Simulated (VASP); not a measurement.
A run of VASP 6.6.1 is set up as follows.

INCAR

```
SYSTEM = HoTeI
PREC     = Accurate       ! precision mode
ENCUT    = 500            ! plane-wave cutoff, eV
EDIFF    = 1E-7           ! SCF threshold, eV
ISMEAR   = 0              ! smearing method
SIGMA    = 0.1            ! smearing width, eV
LREAL    = .FALSE.        ! projectors in reciprocal space
LASPH    = .TRUE.         ! aspherical terms in the spheres
NELM     = 200            ! most SCF steps
ALGO     = Normal         ! electronic algorithm
ISIF     = 3              ! what is computed and relaxed
LWAVE    = .FALSE.        ! write WAVECAR
LCHARG   = .FALSE.        ! write CHGCAR
GGA      = PE             ! functional
IBRION   = 2              ! ionic algorithm
NSW      = 90             ! ionic steps
EDIFFG   = -0.04          ! ionic threshold
GGA_COMPAT= .FALSE.      
NELMIN   = 4            
LMAXMIX  = 6              ! l up to which the mixer works
```

KPOINTS

```
Automatic mesh
0
G
  6 6 6
  0 0 0
```

File POSCAR:

```
HoTeI
1.0
    5.5720645896      0.0000000000      0.0000000000
   -2.7860322948      4.8255494861      0.0000000000
    0.0000000000      0.0000000000      3.4268548033
Ho Te I
1 1 1
Direct
    0.6666666667      0.3333333333      0.0000000000
    0.0000000000      0.0000000000      0.5000000000
    0.3333333333      0.6666666667      0.5000000000
```

Potentials or basis: VASP PAW PBE potentials, release 64 (Ho_3, Te, I), 4f in core.

Command:

```sh
$ cat potpaw_PBE.64/Ho_3/POTCAR potpaw_PBE.64/Te/POTCAR potpaw_PBE.64/I/POTCAR > POTCAR
$ mpirun -np 1 vasp_std > vasp.out
```

**Question.** What does it give for the relaxed volume?

**Answer.** 31.16 Å³/atom.

**Question.** Estimate the space group after relaxing (to 0.1 Å).

**Answer.** P-6m2 (No. 187).

**Question.** What does it give for the relaxed cell?

**Answer.** a = 5.560 Å, b = 5.560 Å, c = 3.492 Å, α = 90.00°, β = 90.00°, γ = 120.00°.

The path:
| step | energy change (eV) | largest force (eV/Å) | pressure (GPa) | volume (Å³) |
| --- | --- | --- | --- | --- |
| 1 | 0.0000 | 0.0000 | 0.77 | 92.14 |
| 2 | -0.0131 | 0.0000 | -0.29 | 94.10 |
| 3 | -0.0165 | 0.0000 | 0.01 | 93.47 |

Caveat: spin-orbit coupling is left out, which moves the levels of the heavy elements; the 4f electrons are frozen in the core, so they carry no moment and show no levels; the run has no spin polarisation. Spin polarisation is off, so any magnetic state and its effect on volume and gap are missing.

Run time: the PBE cell relaxation behind this (3 atoms in its input) took 57 s of wall time on one MPI rank of AMD EPYC 9R45 (Zen 5). The host was shared with other jobs.
